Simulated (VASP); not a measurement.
# Mn2As2H in VASP: a series of runs

Aim: see how the results for Mn2As2H move with the level of theory and the settings. Levels: PBE, PBE+U. Tasks: single point, relaxation of cell and atoms.

Program: VASP 6.6.1. These are calculated values, not measurements. Logs are shortened: lines on timing, memory, paths and dates and some standing lists are left out, and cuts for length are marked.

## (1) The cell of the first run

Symmetry: P-3m1, No. 164, trigonal system. The conventional cell has a = 3.388 Å, b = 3.388 Å, c = 6.991 Å, α = 90.00°, β = 90.00°, γ = 120.00°. Within 3.2 Å of As (site symmetry 3m) lie 4 Mn at 2.43 to 2.55 Å and 3 H at 2.46 Å. Within 3.0 Å of Mn (site symmetry 3m) lie 3 Mn at 2.25 Å and 4 As at 2.43 to 2.55 Å. Within 3.6 Å of H (site symmetry -3m) lie 6 As at 2.46 Å and 6 H at 3.39 Å and 6 Mn at 3.53 Å.

## (2) Single point, PBE

INCAR

```
  PREC = Accurate
  ENCUT = 520
  EDIFF = 1E-7
  ISMEAR = -1
  SIGMA = 0.1255
  LREAL = F
  LASPH = T
  NELM = 60
  ALGO = Normal
  ISIF = 2
  LWAVE = F
  LCHARG = T
  GGA = PE
  LELF = T
  LVHAR = T
  NBANDS = 26
```

KPOINTS

```
Automatic mesh
0
Gamma
  5 5 3
```

POSCAR

```
Mn2As2H
1.0
    1.6938854777      2.9338957096      0.0000000000
   -1.6938854777      2.9338957096      0.0000000000
    0.0000000000      0.0000000000      6.9906956609
As Mn H
2 2 1
Direct
    0.3333333333      0.3333333333      0.2145808132
    0.6666666667      0.6666666667      0.7854191868
    0.3333333333      0.3333333333      0.5793166776
    0.6666666667      0.6666666667      0.4206833224
    0.0000000000      0.0000000000      0.0000000000
```

Potentials or basis: VASP PAW PBE potentials, release 64 (As, Mn_pv, H).

Run with:

```bash
cat potpaw_PBE.64/As/POTCAR potpaw_PBE.64/Mn_pv/POTCAR potpaw_PBE.64/H/POTCAR > POTCAR
mpirun -np 1 vasp_std > vasp.out
```

OUTCAR:

```text
PREC = Accurate
   ENCUT = 520
   EDIFF = 1E-7
   ISMEAR = -1
   LREAL = F
   LASPH = T
   NELM = 60
   ISIF = 2
   GGA = PE

 ion  position               nearest neighbor table
   1  0.333  0.333  0.215-   4 2.43   4 2.43   4 2.43   3 2.55
   2  0.667  0.667  0.785-   3 2.43   3 2.43   3 2.43   4 2.55
   3  0.333  0.333  0.579-   4 2.25   4 2.25   4 2.25   2 2.43   2 2.43   2 2.43   1 2.55
   4  0.667  0.667  0.421-   3 2.25   3 2.25   3 2.25   1 2.43   1 2.43   1 2.43   2 2.55
   5  0.000  0.000  0.000-

  LATTYP: Found a hexagonal cell.
 ALAT       =     3.3877709554
 C/A-ratio  =     2.0635089423

  Lattice vectors:

 A1 = (   1.6938854777,  -2.9338957096,   0.0000000000)
 A2 = (   1.6938854777,   2.9338957096,   0.0000000000)
 A3 = (   0.0000000000,   0.0000000000,   6.9906956609)

Analysis of symmetry for initial positions (statically):
=====================================================================
 Subroutine PRICEL returns:
 Original cell was already a primitive cell.

 Routine SETGRP: Setting up the symmetry group for a
 hexagonal supercell.

 Subroutine GETGRP returns: Found 12 space group operations
 (whereof 12 operations were pure point group operations)
 out of a pool of 24 trial point group operations.

The static configuration has the point symmetry D_3d.

Analysis of symmetry for dynamics (positions and initial velocities):
=====================================================================
 Subroutine PRICEL returns:
 Original cell was already a primitive cell.

 Routine SETGRP: Setting up the symmetry group for a
 hexagonal supercell.

 Subroutine GETGRP returns: Found 12 space group operations
 (whereof 12 operations were pure point group operations)
 out of a pool of 24 trial point group operations.

The dynamic configuration has the point symmetry D_3d.

 Subroutine INISYM returns: Found 12 space group operations
 (whereof 12 operations are pure point group operations),
 and found     1 'primitive' translations

----------------------------------------------------------------------------------------

                                     Primitive cell

  volume of cell :      69.4831

  direct lattice vectors                    reciprocal lattice vectors
     1.693885478  2.933895710  0.000000000     0.295179342  0.170421872  0.000000000
    -1.693885478  2.933895710  0.000000000    -0.295179342  0.170421872  0.000000000
     0.000000000  0.000000000  6.990695661     0.000000000  0.000000000  0.143047280

  length of vectors
     3.387770955  3.387770955  6.990695661     0.340843745  0.340843745  0.143047280

  position of ions in fractional coordinates (direct lattice)
     0.333333333  0.333333333  0.214580813
     0.666666667  0.666666667  0.785419187
     0.333333333  0.333333333  0.579316678
     0.666666667  0.666666667  0.420683322
     0.000000000  0.000000000  0.000000000

  ion indices of the primitive-cell ions
   primitive index   ion index
                 1           1
                 2           2
                 3           3
                 4           4
                 5           5

----------------------------------------------------------------------------------------

 KPOINTS: Automatic mesh

Automatic generation of k-mesh.
 Grid dimensions read from file:
 generate k-points for:    5    5    3

 Generating k-lattice:

  Cartesian coordinates                     Fractional coordinates (reciprocal lattice)
     0.059035868  0.034084374  0.000000000     0.200000000 -0.000000000  0.000000000
    -0.059035868  0.034084374  0.000000000    -0.000000000  0.200000000  0.000000000
     0.000000000  0.000000000  0.047682427     0.000000000  0.000000000  0.333333333

  Length of vectors
     0.068168749  0.068168749  0.047682427

  Shift w.r.t. Gamma in fractional coordinates (k-lattice)
     0.000000000  0.000000000  0.000000000

 Subroutine IBZKPT returns following result:
 ===========================================

 Found     12 irreducible k-points:

 Following reciprocal coordinates:
            Coordinates               Weight
  0.000000  0.000000  0.000000      1.000000
  0.200000  0.000000  0.000000      6.000000
  0.400000  0.000000  0.000000      6.000000
  0.400000  0.200000  0.000000      6.000000
 -0.400000  0.200000  0.000000      6.000000
  0.000000  0.000000  0.333333      2.000000
  0.200000  0.000000  0.333333      6.000000
  0.200000  0.200000  0.333333      6.000000
  0.400000  0.000000  0.333333      6.000000
  0.400000  0.400000  0.333333      6.000000
  0.400000  0.200000  0.333333     12.000000
 -0.400000  0.200000  0.333333     12.000000
   k-points           NKPTS =     12   k-points in BZ     NKDIM =     12   number of bands    NBANDS=     26
   number of dos      NEDOS =    301   number of ions     NIONS =      5
   total plane-waves  NPLWV =  42336
   dimension x,y,z NGX =    28 NGY =   28 NGZ =   54
   dimension x,y,z NGXF=    56 NGYF=   56 NGZF=  108
   ions per type =               2   2   1
   NGX,Y,Z   is equivalent  to a cutoff of  13.74, 13.74, 12.84 a.u.
   NGXF,Y,Z  is equivalent  to a cutoff of  27.48, 27.48, 25.68 a.u.
 SYSTEM =  unknown system
   PREC   = accura    normal or accurate (medium, high low for compatibility)
   ISTART =      0    job   : 0-new  1-cont  2-samecut
   ICHARG =      2    charge: 1-file 2-atom 10-const
   ISPIN  =      1    spin polarized calculation?
   LNONCOLLINEAR =      F non collinear calculations
   LSORBIT =      F    spin-orbit coupling
   LASPH  =      T    aspherical Exc in radial PAW
   ENCUT  =  520.0 eV  38.22 Ry    6.18 a.u.   6.30  6.30 13.00*2*pi/ulx,y,z
   NELM   =     60;   NELMIN=  2; NELMDL= -5     # of ELM steps
   EDIFF  = 0.1E-06   stopping-criterion for ELM
   LREAL  =      F    real-space projection
   EDIFFG = 0.1E-05   stopping-criterion for IOM
   NSW    =      0    number of steps for IOM
   IBRION =     -1    ionic relax: 0-MD 1-quasi-New 2-CG
   NFREE  =      0    steps in history (QN), initial steepest desc. (CG)
   ISIF   =      2    stress and relaxation
   ISYM   =      2    0-nonsym 1-usesym 2-fastsym
   POTIM  = 0.5000    time-step for ionic-motion
   TEBEG  =    0.0;   TEEND  =   0.0 temperature during run
   PSTRESS=    0.0 pullay stress
   NELECT =      37.0000    total number of electrons
   NUPDOWN=      -1.0000    fix difference up-down
   EMIN   =  10.00;   EMAX   =-10.00  energy-range for DOS
   EFERMI =   0.00;   METHOD = LEGACY
   ISMEAR =    -1;   SIGMA  =   0.13  broadening in eV -4-tet -1-fermi 0-gaus
   EFERMI_NEDOS =   21; number of points for ismear=-14 and -15
   IALGO  =     38    algorithm
   IMIX   =      4    mixing-type and parameters
     AMIX     =   0.40;   BMIX     =  1.00
     AMIX_MAG =   1.60;   BMIX_MAG =  1.00
  volume/ion in A,a.u.               =      13.90        93.78
  Fermi-wavevector in a.u.,A,eV,Ry     =   1.326933  2.507540 23.956479  1.760752
  Thomas-Fermi vector in A             =   2.456283
   LORBIT       =      0    0 simple, 1 ext, 2 COOP (PROOUT), +10 PAW based schemes
   GGA     = PE    functional components
   LHFCALC =     F    Hartree Fock is set to
   AEXX    =    0.0000 exact exchange contribution
   IVDW    =     0    specifies the selected vdW correction
   LEPSILON=     F    determine dielectric tensor
   LRPA    =     F    only Hartree local field effects (RPA)
 non-spin polarized calculation
  energy-cutoff  :      520.00
  volume of cell :       69.48
 maximum number of plane-waves:      1886
 NGX is ok and might be reduce to    28
   NGX = 13   NGY = 13   NGZ = 25

 number of electron      37.0000006 magnetization

 Free energy of the ion-electron system (eV)
  ---------------------------------------------------
  ext. energy  EPLUGINS =         0.00000000
  ---------------------------------------------------
  free energy    TOTEN  =       -28.69002904 eV

  energy without entropy =      -28.50431681  energy(sigma->0) =      -28.59717292

 E-fermi :   6.0673     XC(G=0): -11.2154

 val. band max:        5.9975786285   @ k =   0.4000   0.0000   0.3333
 cond. band min:       6.1061740260   @ k =   0.4000   0.2000   0.0000
 fundamental gap:      0.1085953974
 Fermi energy:         6.0672552896

 k-point     1 :       0.0000    0.0000    0.0000
  band No.  band energies     occupation
      1     -42.1235      2.00000
      2     -42.1235      2.00000
      3     -41.9200      2.00000
      4     -41.7082      2.00000
      5     -41.6847      2.00000
      6     -41.6847      2.00000
[... 18 lines left out ...]
     25       9.9583      0.00000
     26      11.7750      0.00000

 k-point     2 :       0.2000    0.0000    0.0000
  band No.  band energies     occupation
      1     -42.1478      2.00000
      2     -42.1452      2.00000
      3     -41.9720      2.00000
      4     -41.6822      2.00000
      5     -41.6662      2.00000
      6     -41.6455      2.00000
[... 18 lines left out ...]
     25       9.8273      0.00000
     26      11.2756      0.00000

 k-point     3 :       0.4000    0.0000    0.0000
  band No.  band energies     occupation
      1     -42.1787      2.00000
      2     -42.1773      2.00000
      3     -42.0416      2.00000
      4     -41.6493      2.00000
      5     -41.6394      2.00000
      6     -41.5961      2.00000
[... 18 lines left out ...]
     25       9.7092      0.00000
     26      11.7214      0.00000

 k-point     4 :       0.4000    0.2000    0.0000
  band No.  band energies     occupation
      1     -42.1856      2.00000
      2     -42.1563      2.00000
      3     -42.0333      2.00000
      4     -41.6572      2.00000
      5     -41.6288      2.00000
      6     -41.6167      2.00000
[... 18 lines left out ...]
     25       9.1261      0.00000
     26      11.3024      0.00000
[... 148 lines left out ...]
      1     -42.1787      2.00000
      2     -42.1773      2.00000
      3     -42.0416      2.00000
      4     -41.6493      2.00000
      5     -41.6394      2.00000
      6     -41.5961      2.00000
[... 18 lines left out ...]
     25       9.1821      0.00000
     26      11.8881      0.00000

 k-point    11 :       0.4000    0.2000    0.3333
  band No.  band energies     occupation
      1     -42.1856      2.00000
      2     -42.1563      2.00000
      3     -42.0333      2.00000
      4     -41.6572      2.00000
      5     -41.6288      2.00000
      6     -41.6167      2.00000
[... 18 lines left out ...]
     25      10.1293      0.00000
     26      11.8234      0.00000

 k-point    12 :      -0.4000    0.2000    0.3333
  band No.  band energies     occupation
      1     -42.2115      2.00000
      2     -42.1460      2.00000
      3     -42.0801      2.00000
      4     -41.6292      2.00000
      5     -41.6247      2.00000
      6     -41.5983      2.00000
[... 18 lines left out ...]
     25       9.6561      0.00000
     26      11.4111      0.00000

------------------------ aborting loop because EDIFF is reached ----------------------------------------

  FORCE on cell =-STRESS in cart. coord.  units (eV):
  Direction    XX          YY          ZZ          XY          YZ          ZX
  --------------------------------------------------------------------------------------
  -------------------------------------------------------------------------------------
  Total        0.0561679      0.0561679      0.1082039     -0.0000000     -0.0000000      0.0000000
  in kB        1.2951491      1.2951491      2.4950227     -0.0000000     -0.0000000      0.0000000
  external PRESSURE =       1.6951069 kB  Pullay stress =       0.0000000 kB

 VOLUME and BASIS-vectors are now :
 -----------------------------------------------------------------------------
  energy-cutoff  :      520.00
  volume of cell :       69.48
      direct lattice vectors                 reciprocal lattice vectors
     1.693885478  2.933895710  0.000000000     0.295179342  0.170421872  0.000000000
    -1.693885478  2.933895710  0.000000000    -0.295179342  0.170421872  0.000000000
     0.000000000  0.000000000  6.990695661     0.000000000  0.000000000  0.143047280

 POSITION                                       TOTAL-FORCE (eV/Angst)
 -----------------------------------------------------------------------------------
      0.00000      1.95593      1.50007        -0.000000      0.000000     -0.022094
      0.00000      3.91186      5.49063        -0.000000      0.000000      0.022094
      0.00000      1.95593      4.04983         0.000000      0.000000      0.038387
      0.00000      3.91186      2.94087         0.000000     -0.000000     -0.038387
      0.00000      0.00000      0.00000        -0.000000      0.000000      0.000000
 -----------------------------------------------------------------------------------
    total drift:                               -0.000000      0.000000     -0.000000

  FREE ENERGIE OF THE ION-ELECTRON SYSTEM (eV)
  ---------------------------------------------------
  free  energy   TOTEN  =       -28.6900290425 eV

  energy  without entropy=      -28.5043168073  energy(sigma->0) =      -28.59717292
```

It took 78 s on 1 thread of AMD EPYC 7R43 (Zen 3), shared host; peak memory 0.15 GiB.

What came out:

| Item | Value |
| --- | --- |
| Free energy | -28.6900 eV |
| Pressure | 0.2 GPa |
| Largest force | 0.038 eV/Å |
| Band gap on the k mesh | zero (an odd number of electrons rules out a gap without spin polarisation) |

Forces in eV/Å, atoms in the order of the input:
```
As   0.000  0.000 -0.022
As   0.000  0.000  0.022
Mn   0.000  0.000  0.038
Mn   0.000  0.000 -0.038
H    0.000  0.000  0.000
```

Levels at points of the mesh, in eV from the Fermi level:
| k point | band 14 | band 15 | band 16 | band 17 | band 18 | band 19 | band 20 | band 21 | band 22 | band 23 |
| --- | --- | --- | --- | --- | --- | --- | --- | --- | --- | --- |
| (0.00, 0.00, 0.00) | -2.49 | -1.04 | -0.27 | -0.27 | 0.76 | 0.76 | 1.75 | 2.06 | 3.68 | 3.68 |

Caveat: the k points lie up to 0.43 Å⁻¹ apart, too coarse for converged energies and pressures of a metal; the run has no spin polarisation. Spin polarisation is off, so any magnetic state and its effect on volume and gap are missing.

## (3) Single point, PBE

INCAR

```
SYSTEM = Mn2As2H
  PREC = Accurate
  ENCUT = 520
  EDIFF = 1E-7
  ISMEAR = -1
  SIGMA = 0.1255
  LREAL = .FALSE.
  LASPH = .TRUE.
  NELM = 60
  ALGO = Normal
  ISIF = 2
  LWAVE = .FALSE.
  LCHARG = .TRUE.
  GGA = PE
  LELF = .TRUE.
  LVHAR = .TRUE.
  NBANDS = 26
```

KPOINTS

```
Automatic mesh
0
G
  5 5 3
  0 0 0
```

POSCAR

```
Mn2As2H
1.0
    1.6938866286      2.9338977031      0.0000000000
   -1.6938866286      2.9338977031      0.0000000000
    0.0000000000      0.0000000000      6.9907048587
As Mn H
2 2 1
Direct
    0.3333333333      0.3333333333      0.2145812610
    0.6666666667      0.6666666667      0.7854187390
    0.3333333333      0.3333333333      0.5793165928
    0.6666666667      0.6666666667      0.4206834072
    0.0000000000      0.0000000000      0.0000000000
```

Potentials or basis: VASP PAW PBE potentials, release 64 (As, Mn_pv, H).

Run with:

```bash
cat potpaw_PBE.64/As/POTCAR potpaw_PBE.64/Mn_pv/POTCAR potpaw_PBE.64/H/POTCAR > POTCAR
mpirun -np 1 vasp_std > vasp.out
```

Run time: 72 s. Hardware: 1 thread of AMD EPYC 7R43 (Zen 3), shared host; peak memory 0.15 GiB.

The run converged. Its results:

```
Free energy            : -28.6900 eV
Pressure               : 0.2 GPa
Largest force          : 0.038 eV/Å
Band gap on the k mesh : zero (an odd number of electrons rules out a gap without spin polarisation)
```

Forces on the atoms (eV/Å):
```
As   0.000  0.000 -0.022
As   0.000  0.000  0.022
Mn   0.000  0.000  0.038
Mn   0.000  0.000 -0.038
H    0.000  0.000  0.000
```

Stress tensor (GPa, compression positive):
```
0.13 0.00 0.00
0.00 0.13 0.00
0.00 0.00 0.25
```

Levels at points of the mesh, in eV from the Fermi level:
```tsv
k point	band 14	band 15	band 16	band 17	band 18	band 19	band 20	band 21	band 22	band 23
(0.00, 0.00, 0.00)	-2.49	-1.04	-0.27	-0.27	0.76	0.76	1.75	2.06	3.68	3.68
```

Caveat: the k points lie up to 0.43 Å⁻¹ apart, too coarse for converged energies and pressures of a metal; the run has no spin polarisation. Spin polarisation is off, so any magnetic state and its effect on volume and gap are missing.

(Continued in part 2 of 4.)
